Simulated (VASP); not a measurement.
# NiSO: single point with HSE06

NiSO, a slab with vacuum:

```xyz
3
Lattice="3.4144 0.0000 0.0000 -1.7072 2.9570 0.0000 0.0000 0.0000 29.0966" Properties=species:S:1:pos:R:3 pbc="T T T"
Ni    0.0000    1.9713    9.0024
O     1.7072    0.9857    9.8456
S     1.7072    0.9857    8.1520
```

| Property | Result |
| --- | --- |
| Program | VASP 6.6.1 |
| Task | single point |
| Functional | HSE06 |
| Potentials or basis | VASP PAW PBE potentials, release 64 (Ni, O, S) |
| Cutoff | 520 eV |
| k mesh | 6 × 6 × 1 |
| Occupations | gaussian, width 0.01 eV |
| Spin | no spin polarisation |
| Dipole correction | yes |
| Grid for exact exchange (PRECFOCK) | Normal |
| Further INCAR settings | ALGO = Normal; EDIFF = 1e-06; NBANDS = 18 |
| Share of exact exchange | 0.25 |
| Screening parameter | 0.2079 1/Å |

```json
{
 "Largest force": "0.935 eV/Å",
 "Band gap on the k mesh": "0.28 eV (least direct gap 0.67 eV)"
}
```

Forces in eV/Å, atoms in the order of the input:
```
Ni   0.000  0.000  0.436
O    0.000  0.000 -0.935
S    0.000  0.000  0.499
```

Levels at points of the mesh, in eV from the valence-band top:
```tsv
k point	band 8	band 9	band 10	band 11	band 12	band 13	band 14	band 15
(0.00, 0.00, 0.00)	-3.67	-2.24	-2.24	0.00	0.67	0.67	2.88	3.45
(0.50, 0.00, 0.00)	-4.14	-3.79	-3.29	-2.05	0.72	2.43	5.38	6.23
```

Wall time 34 min on 1 thread of Intel(R) Xeon(R) Processor (Emerald Rapids), on a shared host, peak memory 0.59 GiB.

Caveat: the PAW data sets were made with another functional, which shifts forces and pressure a little; the run has no spin polarisation. Spin polarisation is off, so any magnetic state and its effect on volume and gap are missing.
